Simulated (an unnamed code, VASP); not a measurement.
**P: VASP beside the unnamed code**

POSCAR

```
P
1.0
   -1.7591704448      2.6157716388      1.7102286049
    1.7591704448     -2.6157716388      1.7102286049
    1.7591704448      2.6157716388     -1.7102286049
P
2
Direct
    0.8033091100      0.0533091100      0.7500000000
    0.1966908900      0.9466908900      0.2500000000
```

INCAR.step1

```
SYSTEM = P
PREC = Accurate
ENCUT = 520
ISMEAR = 0
SIGMA = 0.15
LREAL = .FALSE.
LASPH = .TRUE.
NELM = 80
NBANDS = 12
GGA = PE
ALGO = Normal
EDIFF = 1E-4
LWAVE = .TRUE.
LCHARG = .FALSE.
```

INCAR.step2

```
SYSTEM = P
PREC = Accurate
ENCUT = 520
EDIFF = 1E-7
ISMEAR = 0
SIGMA = 0.15
LREAL = .FALSE.
LASPH = .TRUE.
NELM = 80
ALGO = Normal
ISIF = 2
LWAVE = .FALSE.
LCHARG = .FALSE.
METAGGA = R2SCAN
LMIXTAU = .TRUE.
NBANDS = 12
ISTART = 1
```

File KPOINTS:

```
regular mesh
0
G
  18 18 18
  0 0 0
```

Input for the unnamed code:

```yaml
crystal:
  lattice:
    - [-1.7591704448, 2.6157716388, 1.7102286049]
    - [1.7591704448, -2.6157716388, 1.7102286049]
    - [1.7591704448, 2.6157716388, -1.7102286049]
  atoms:
    - { symbol: P, position: [0.80330911, 0.05330911, 0.75] }
    - { symbol: P, position: [0.19669089, 0.94669089, 0.25] }
basis:
  ecutwfc: 500
kpoints:
  mp_grid: { grid: [18, 18, 18] }
hamiltonian:
  xc: r2scan
scf:
  occupations: { method: gaussian, width: 0.15 }
output:
  forces: true
  stress: true
  eigenvalues: true
```

Change from the starting cell: strain +0.040 along x and y, -0.080 along z, atoms carried along.

Alike in both runs: task single point; functional r2SCAN; k mesh 18 × 18 × 18; occupations gaussian, width 0.15 eV; no spin polarisation.

|  | VASP | unnamed code |
| --- | --- | --- |
| version | VASP 6.6.1 | unnamed code |
| potentials or method | VASP PAW PBE potentials, release 64 (P) | scalar-relativistic, plane waves, PAW |
| plane-wave cutoff (eV) | 520 | 500 |
| valence electrons in the cell | 10 | 10 |

```csv
,VASP,unnamed code,unnamed code less VASP
gap on the k mesh at the Fermi level (eV),none,none,-
pressure (GPa),0.7,1.3,+0.58
"traceless stress, the component that is largest in VASP (GPa)",14.26,14.22,-0.040
rms of the force components (eV/Å),0.399,0.456,+0.0569
```

VASP's potentials were made for PBE, not for r2SCAN. Atom by atom the forces differ by 0.057 eV/Å (rms over components). A gap of «none» marks a metal or a gap that the smearing closes. With one functional, cell and mesh, what is left measures potentials, basis and numerics.

Time and hardware:

- unnamed code: 44 s of wall time on 1 thread of an AMD EPYC (Zen 3), started by `dft run input.yaml --threads 1 --pin off --max-ram 2560MiB --backend cpu --events-out ev --progress --plain --runs-dir out`.

Each run was timed once on a shared host, so it is rough. A run may also have computed things that aren't shown. The unnamed code was a development build.
